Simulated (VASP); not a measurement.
Crystal: Cd2I3.

```
Cd I
1.0
     5.91010    0.00000    0.00000
     0.00000    5.91010    0.00000
     0.00000    0.00000    6.11999
Cd I
2 3
Cartesian
  0.0000 2.9550 0.0000
  2.9550 0.0000 0.0000
  0.0000 0.0000 3.0600
  2.9550 2.9550 3.0600
  0.0000 0.0000 0.0000
```

The cell was generated, and may not be a known phase.

* Program: VASP 6.6.1
* Task: relaxation of cell and atoms
* Functional: PBE
* Potentials or basis: VASP PAW PBE potentials, release 64 (Cd, I)
* Cutoff: 600 eV
* k mesh: 4 × 4 × 4
* Occupations: gaussian, width 0.1 eV
* Spin: no spin polarisation

At the start: pressure 1.1 GPa; volume 42.75 Å³/atom.

Question: Where does the relaxation end?

Answer: Over 7 steps the energy falls by 55.5 meV/atom and the volume is 46.77 Å³/atom (+9.4 %); space group P4/mmm (No. 123, to 0.1 Å) before and after.

Step by step:
```csv
step,energy change (eV),largest force (eV/Å),pressure (GPa),volume (Å³)
1,0.0000,0.0000,1.10,213.77
2,-0.1541,0.0000,0.27,222.83
3,-0.2705,0.0000,-0.35,238.89
4,-0.2705,0.0000,-0.35,238.22
5,-0.2748,0.0000,0.01,234.16
6,-0.2762,0.0000,-0.12,235.47
7,-0.2776,0.0000,-0.06,233.84
```

Final structure:
```
CELL_PARAMETERS angstrom
6.34060 0.00000 0.00000
0.00000 6.34060 0.00000
0.00000 0.00000 5.81634
ATOMIC_POSITIONS crystal
Cd 0.00000 0.50000 0.00000
Cd 0.50000 0.00000 0.00000
I 0.00000 0.00000 0.50000
I 0.50000 0.50000 0.50000
I 0.00000 0.00000 0.00000
```

Caveat: an odd number of electrons without spin polarisation forces a metal; a magnetic or distorted state may lie lower.

Cost: the PBE cell relaxation behind this (5 atoms in its input) took 5.4 min on one MPI rank of Intel Xeon 6975P-C (Granite Rapids). Launch command: `mpirun -np 1 vasp_std > vasp.out`. The host was shared, so the time is rough.
